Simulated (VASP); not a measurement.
# As (Fm-3m) in VASP: notebook

As is run at these levels: PBE; tasks: single point, relaxation of cell and atoms.

Program: VASP 6.6.1. These are calculated values, not measurements. Logs are shortened: lines on timing, memory, paths and dates and some standing lists are left out, and cuts for length are marked.

### 1 The cell of the first run

Symmetry: Fm-3m, No. 225, cubic system. Conventional cell: a = 4.262 Å, b = 4.262 Å, c = 4.262 Å, α = 90.00°, β = 90.00°, γ = 90.00°. Within 4.0 Å of As (site symmetry m-3m) lie 12 As at 3.01 Å.

This isn't the form of As at room conditions, which is rhombohedral.

### 2 Single point, PBE

INCAR

```
SYSTEM = As
PREC = Accurate
ENCUT = 500
EDIFF = 1E-6
ISMEAR = -1
SIGMA = 0.1
LREAL = .False.
LASPH = .True.
NELM = 120
ALGO = Normal
ISIF = 2
LWAVE = .False.
LCHARG = .False.
GGA = PE
NBANDS = 8
GGA_COMPAT = .False.
```

KPOINTS

```
regular mesh
0
Gamma
  16 16 16
  0 0 0
```

POSCAR

```
As
1.0
    0.0000000000      2.1307630838      2.1307630838
    2.1307630838      0.0000000000      2.1307630838
    2.1307630838      2.1307630838      0.0000000000
As
1
Direct
    0.0000000000      0.0000000000      0.0000000000
```

Potentials or basis: VASP PAW PBE potentials, release 64 (As).

Run with:

```
> cat potpaw_PBE.64/As/POTCAR > POTCAR
> mpirun -np 1 vasp_std > vasp.out
```

OUTCAR:

```text
SYSTEM = As
   PREC = Accurate
   ENCUT = 500
   EDIFF = 1E-6
   ISMEAR = -1
   LREAL = .False.
   LASPH = .True.
   NELM = 120
   ISIF = 2
   GGA = PE

 ion  position               nearest neighbor table
   1  0.000  0.000  0.000-

  LATTYP: Found a face centered cubic cell.
 ALAT       =     4.2615261676

  Lattice vectors:

 A1 = (   0.0000000000,   2.1307630838,   2.1307630838)
 A2 = (   2.1307630838,   0.0000000000,   2.1307630838)
 A3 = (   2.1307630838,   2.1307630838,   0.0000000000)

Analysis of symmetry for initial positions (statically):
=====================================================================
 Subroutine PRICEL returns:
 Original cell was already a primitive cell.

 Routine SETGRP: Setting up the symmetry group for a
 face centered cubic supercell.

 Subroutine GETGRP returns: Found 48 space group operations
 (whereof 48 operations were pure point group operations)
 out of a pool of 48 trial point group operations.

The static configuration has the point symmetry O_h .

Analysis of symmetry for dynamics (positions and initial velocities):
=====================================================================
 Subroutine PRICEL returns:
 Original cell was already a primitive cell.

 Routine SETGRP: Setting up the symmetry group for a
 face centered cubic supercell.

 Subroutine GETGRP returns: Found 48 space group operations
 (whereof 48 operations were pure point group operations)
 out of a pool of 48 trial point group operations.

The dynamic configuration has the point symmetry O_h .

 Subroutine INISYM returns: Found 48 space group operations
 (whereof 48 operations are pure point group operations),
 and found     1 'primitive' translations

----------------------------------------------------------------------------------------

                                     Primitive cell

  volume of cell :      19.3480

  direct lattice vectors                    reciprocal lattice vectors
     0.000000000  2.130763084  2.130763084    -0.234657717  0.234657717  0.234657717
     2.130763084  0.000000000  2.130763084     0.234657717 -0.234657717  0.234657717
     2.130763084  2.130763084  0.000000000     0.234657717  0.234657717 -0.234657717

  length of vectors
     3.013354051  3.013354051  3.013354051     0.406439088  0.406439088  0.406439088

  position of ions in fractional coordinates (direct lattice)
     0.000000000  0.000000000  0.000000000

  ion indices of the primitive-cell ions
   primitive index   ion index
                 1           1

----------------------------------------------------------------------------------------

 KPOINTS: regular mesh

Automatic generation of k-mesh.
 Grid dimensions read from file:
 generate k-points for:   16   16   16

 Generating k-lattice:

  Cartesian coordinates                     Fractional coordinates (reciprocal lattice)
    -0.014666107  0.014666107  0.014666107     0.062500000  0.000000000  0.000000000
     0.014666107 -0.014666107  0.014666107     0.000000000  0.062500000  0.000000000
     0.014666107  0.014666107 -0.014666107     0.000000000  0.000000000  0.062500000

  Length of vectors
     0.025402443  0.025402443  0.025402443

  Shift w.r.t. Gamma in fractional coordinates (k-lattice)
     0.000000000  0.000000000  0.000000000

 Subroutine IBZKPT returns following result:
 ===========================================

 Found    145 irreducible k-points:

 Following reciprocal coordinates:
            Coordinates               Weight
  0.000000  0.000000  0.000000      1.000000
  0.062500  0.000000  0.000000      8.000000
  0.125000  0.000000  0.000000      8.000000
  0.187500  0.000000  0.000000      8.000000
  0.250000  0.000000  0.000000      8.000000
  0.312500  0.000000  0.000000      8.000000
[... 16 lines left out ...]
 -0.125000  0.062500  0.000000     24.000000
 -0.062500  0.062500  0.000000     12.000000
 [... further k-points ...]
   k-points           NKPTS =    145   k-points in BZ     NKDIM =    145   number of bands    NBANDS=      8
   number of dos      NEDOS =    301   number of ions     NIONS =      1
   total plane-waves  NPLWV =  13824
   dimension x,y,z NGX =    24 NGY =   24 NGZ =   24
   dimension x,y,z NGXF=    48 NGYF=   48 NGZF=   48
   ions per type =               1
   NGX,Y,Z   is equivalent  to a cutoff of  13.24, 13.24, 13.24 a.u.
   NGXF,Y,Z  is equivalent  to a cutoff of  26.48, 26.48, 26.48 a.u.
 SYSTEM =  As
   PREC   = accura    normal or accurate (medium, high low for compatibility)
   ISTART =      0    job   : 0-new  1-cont  2-samecut
   ICHARG =      2    charge: 1-file 2-atom 10-const
   ISPIN  =      1    spin polarized calculation?
   LNONCOLLINEAR =      F non collinear calculations
   LSORBIT =      F    spin-orbit coupling
   LASPH  =      T    aspherical Exc in radial PAW
   ENCUT  =  500.0 eV  36.75 Ry    6.06 a.u.   5.49  5.49  5.49*2*pi/ulx,y,z
   NELM   =    120;   NELMIN=  2; NELMDL= -5     # of ELM steps
   EDIFF  = 0.1E-05   stopping-criterion for ELM
   LREAL  =      F    real-space projection
   EDIFFG = 0.1E-04   stopping-criterion for IOM
   NSW    =      0    number of steps for IOM
   IBRION =     -1    ionic relax: 0-MD 1-quasi-New 2-CG
   NFREE  =      0    steps in history (QN), initial steepest desc. (CG)
   ISIF   =      2    stress and relaxation
   ISYM   =      2    0-nonsym 1-usesym 2-fastsym
   POTIM  = 0.5000    time-step for ionic-motion
   TEBEG  =    0.0;   TEEND  =   0.0 temperature during run
   PSTRESS=    0.0 pullay stress
   NELECT =       5.0000    total number of electrons
   NUPDOWN=      -1.0000    fix difference up-down
   EMIN   =  10.00;   EMAX   =-10.00  energy-range for DOS
   EFERMI =   0.00;   METHOD = LEGACY
   ISMEAR =    -1;   SIGMA  =   0.10  broadening in eV -4-tet -1-fermi 0-gaus
   EFERMI_NEDOS =   21; number of points for ismear=-14 and -15
   IALGO  =     38    algorithm
   IMIX   =      4    mixing-type and parameters
     AMIX     =   0.40;   BMIX     =  1.00
     AMIX_MAG =   1.60;   BMIX_MAG =  1.00
  volume/ion in A,a.u.               =      19.35       130.57
  Fermi-wavevector in a.u.,A,eV,Ry     =   1.042765  1.970540 14.794408  1.087358
  Thomas-Fermi vector in A             =   2.177444
   LORBIT       =      0    0 simple, 1 ext, 2 COOP (PROOUT), +10 PAW based schemes
   GGA     = PE    functional components
   LHFCALC =     F    Hartree Fock is set to
   AEXX    =    0.0000 exact exchange contribution
   IVDW    =     0    specifies the selected vdW correction
   LEPSILON=     F    determine dielectric tensor
   LRPA    =     F    only Hartree local field effects (RPA)
 non-spin polarized calculation
  energy-cutoff  :      500.00
  volume of cell :       19.35
 maximum number of plane-waves:       531
 NGX is ok and might be reduce to    24

 number of electron       5.0000001 magnetization

 Free energy of the ion-electron system (eV)
  ---------------------------------------------------
  ext. energy  EPLUGINS =         0.00000000
  ---------------------------------------------------
  free energy    TOTEN  =        -4.13687180 eV

  energy without entropy =       -4.11487988  energy(sigma->0) =       -4.12587584

 E-fermi :   6.3640     XC(G=0): -10.7067

 val. band max:        6.3330266500   @ k =   0.5000   0.4375   0.0000
 cond. band min:       6.4048189439   @ k =   0.4375   0.3125   0.0625
 fundamental gap:      0.0717922939
 Fermi energy:         6.3639730410

 k-point     1 :       0.0000    0.0000    0.0000
  band No.  band energies     occupation
      1      -8.6413      2.00000
      2      12.0027      0.00000
      3      12.0027      0.00000
      4      12.0027      0.00000
      5      18.6608      0.00000
      6      18.6608      0.00000
      7      18.6608      0.00000
      8      20.1895      0.00000

 k-point     2 :       0.0625    0.0000    0.0000
  band No.  band energies     occupation
      1      -8.5509      2.00000
      2      11.2460      0.00000
      3      11.9005      0.00000
      4      11.9005      0.00000
      5      18.2312      0.00000
      6      18.8578      0.00000
      7      18.8578      0.00000
      8      20.6039      0.00000

 k-point     3 :       0.1250    0.0000    0.0000
  band No.  band energies     occupation
      1      -8.2807      2.00000
      2       9.5102      0.00000
      3      11.6382      0.00000
      4      11.6382      0.00000
      5      17.5620      0.00000
      6      19.3234      0.00000
      7      19.3234      0.00000
      8      21.5889      0.00000

 k-point     4 :       0.1875    0.0000    0.0000
  band No.  band energies     occupation
      1      -7.8341      2.00000
      2       7.4575      0.00004
      3      11.3054      0.00000
      4      11.3054      0.00000
      5      16.9978      0.00000
      6      19.5898      0.00000
      7      19.5898      0.00000
      8      22.4848      0.00000

 k-point     5 :       0.2500    0.0000    0.0000
  band No.  band energies     occupation
      1      -7.2189      2.00000
      2       5.3874      1.99989
      3      10.9770      0.00000
      4      10.9770      0.00000
      5      16.5746      0.00000
      6      19.2128      0.00000
      7      19.2128      0.00000
      8      22.0413      0.00000
[... 177 lines left out ...]
 k-point    22 :      -0.1875    0.0625    0.0000
  band No.  band energies     occupation
      1      -7.5680      2.00000
      2       6.7939      0.02679
      3      10.1180      0.00000
      4      11.5947      0.00000
      5      17.2515      0.00000
      6      19.2914      0.00000
      7      19.5438      0.00000
      8      21.5719      0.00000

 k-point    23 :      -0.1250    0.0625    0.0000
  band No.  band energies     occupation
      1      -8.0713      2.00000
      2       8.8169      0.00000
      3      10.5532      0.00000
      4      11.8769      0.00000
      5      17.6004      0.00000
      6      19.2325      0.00000
      7      19.6386      0.00000
      8      21.4501      0.00000

 k-point    24 :      -0.0625    0.0625    0.0000
  band No.  band energies     occupation
      1      -8.4005      2.00000
      2      10.4934      0.00000
      3      11.1642      0.00000
      4      11.9997      0.00000
      5      17.9079      0.00000
      6      18.8920      0.00000
      7      19.2735      0.00000
      8      21.2231      0.00000

 [... further k-points ...]

------------------------ aborting loop because EDIFF is reached ----------------------------------------

  FORCE on cell =-STRESS in cart. coord.  units (eV):
  Direction    XX          YY          ZZ          XY          YZ          ZX
  --------------------------------------------------------------------------------------
  -------------------------------------------------------------------------------------
  Total        0.0023954      0.0023954      0.0023954      0.0000000     -0.0000000      0.0000000
  in kB        0.1983621      0.1983621      0.1983621      0.0000000     -0.0000000      0.0000000
  external PRESSURE =       0.1983621 kB  Pullay stress =       0.0000000 kB

 VOLUME and BASIS-vectors are now :
 -----------------------------------------------------------------------------
  energy-cutoff  :      500.00
  volume of cell :       19.35
      direct lattice vectors                 reciprocal lattice vectors
     0.000000000  2.130763084  2.130763084    -0.234657717  0.234657717  0.234657717
     2.130763084  0.000000000  2.130763084     0.234657717 -0.234657717  0.234657717
     2.130763084  2.130763084  0.000000000     0.234657717  0.234657717 -0.234657717

 POSITION                                       TOTAL-FORCE (eV/Angst)
 -----------------------------------------------------------------------------------
      0.00000      0.00000      0.00000        -0.000000     -0.000000      0.000000
 -----------------------------------------------------------------------------------
    total drift:                                0.000000     -0.000000     -0.000000

  FREE ENERGIE OF THE ION-ELECTRON SYSTEM (eV)
  ---------------------------------------------------
  free  energy   TOTEN  =        -4.1368718047 eV

  energy  without entropy=       -4.1148798810  energy(sigma->0) =       -4.12587584
```

Wall time 12 s (1 thread of Intel Xeon 8481C, shared host); peak memory 0.15 GiB.

Results:

- Free energy: -4.1369 eV
- Pressure: 0.0 GPa
- Band gap on the k mesh: zero (an odd number of electrons rules out a gap without spin polarisation)

Caveat: an odd number of electrons without spin polarisation forces a metal; a magnetic or distorted state may lie lower.

### 3 Relaxation of cell and atoms, PBE

This run uses another cell than the first one, of 19.00 Å³/atom.

INCAR

```
ALGO = Normal ; EDIFF = 1E-7
EDIFFG = -0.005 ; ENCUT = 500
GGA = PE ; GGA_COMPAT = False
IBRION = 2 ; ISIF = 3
ISMEAR = -1 ; LASPH = True
LCHARG = False ; LREAL = False
LWAVE = False ; NELM = 120
NELMIN = 4 ; NSW = 60
PREC = Accurate ; SIGMA = 0.1
```

KPOINTS

```
k-points
0
Gamma
  16 16 16
```

POSCAR

```
As
1.0
    0.0000000000      2.1179117921      2.1179117921
    2.1179117921      0.0000000000      2.1179117921
    2.1179117921      2.1179117921      0.0000000000
As
1
Direct
    0.0000000000      0.0000000000      0.0000000000
```

Potentials or basis: VASP PAW PBE potentials, release 64 (As).

Run with:

```
> cat potpaw_PBE.64/As/POTCAR > POTCAR
> mpirun -np 1 vasp_std > vasp.out
```

Wall time 22 s (1 thread of Intel Xeon 8481C, shared host); peak memory 0.15 GiB.

The run converged. Its results:

```yaml
Free_energy: -4.1369 eV
Relaxed_volume: 19.35 Å³/atom
Relaxed_cell: a = 3.014 Å, b = 3.014 Å, c = 3.014 Å, α = 60.00°, β = 60.00°, γ = 60.00°
Space_group_after_relaxing_to_0.1_Å: Fm-3m (No. 225)
Energy_gained_by_relaxing: 1.6 meV/atom
Ionic_steps: 3
Pressure_after_relaxing: 0.0 GPa
Band_gap_on_the_k_mesh: zero (an odd number of electrons rules out a gap without spin polarisation)
```

The path:
```
step  energy change (eV)  largest force (eV/Å)  pressure (GPa)  volume (Å³)
   1              0.0000                0.0000            1.50        19.00
   2             -0.0014                0.0000           -0.56        19.50
   3             -0.0016                0.0000            0.00        19.35
```

Final structure:
```
As
1.0
     0.00000    2.13099    2.13099
     2.13099    0.00000    2.13099
     2.13099    2.13099    0.00000
As
1
Direct
  0.00000 0.00000 0.00000
```

Levels at points of the mesh, in eV from the Fermi level:
```
           k point  band 1  band 2  band 3  band 4  band 5  band 6
(0.00, 0.00, 0.00)  -15.00    5.64    5.64    5.64   12.30   12.30
(0.50, 0.00, 0.00)  -10.69   -6.63    3.96    3.96    9.63   11.25
(0.50, 0.50, 0.00)   -8.88   -5.56    0.53    0.53    5.02    5.67
```

Caveat: an odd number of electrons without spin polarisation forces a metal; a magnetic or distorted state may lie lower.

The gap in the log of VASP goes by the Fermi energy; the results here count the filled bands.